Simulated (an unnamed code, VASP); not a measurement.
Zn3H: VASP beside the unnamed code

```xyz
4
Lattice="0.0000 2.9276 2.9276 2.9276 0.0000 2.9276 2.9276 2.9276 0.0000" Properties=species:S:1:pos:R:3 pbc="T T T"
Zn    2.9276    2.9276    2.9276
Zn    1.4638    1.4638    1.4638
Zn    4.3915    4.3915    4.3915
H     0.0000    0.0000    0.0000
```

Change from the starting cell: species swapped into the AlFe3 type (Fm-3m, No. 225).

Alike in both runs: task relaxation of cell and atoms; functional PBE; k mesh 6 × 6 × 6; occupations gaussian, width 0.1 eV; no spin polarisation.

|  | VASP | unnamed code |
| --- | --- | --- |
| version | VASP 6.6.1 | unnamed code |
| potentials or method | VASP PAW PBE potentials, release 64 (Zn, H) | scalar-relativistic, plane waves, PAW |
| plane-wave cutoff (eV) | 600 | 420 |
| valence electrons in the cell | 37 | 37 |

The unnamed code gave:

```
gap on the k mesh at the Fermi level, each at its own relaxed structure (eV)  : none
relaxed volume (Å³/atom)                                                      : 13.38
relaxed length of the cell vector where the two differ most in proportion (Å) : 4.230
```

Question: Estimate VASP's values.

Answer: gap on the k mesh at the Fermi level, each at its own relaxed structure (eV): none; relaxed volume (Å³/atom): 13.50; relaxed length of the cell vector where the two differ most in proportion (Å): 4.242.

A gap of «none» marks a metal or a gap that the smearing closes.

Run times:

- unnamed code: 4.4 s of wall time on 1 thread of an Intel Xeon Platinum 8375C (Ice Lake), started by `dft run input.yaml --threads 1 --pin off --max-ram 2048MiB --backend cpu --events-out ev --progress --plain --runs-dir out`.

Each run was timed once on a shared host, so it is rough. The unnamed code's time covers its whole relaxation, of 4 steps. The unnamed code was a development build. These times show the scale of the cost.
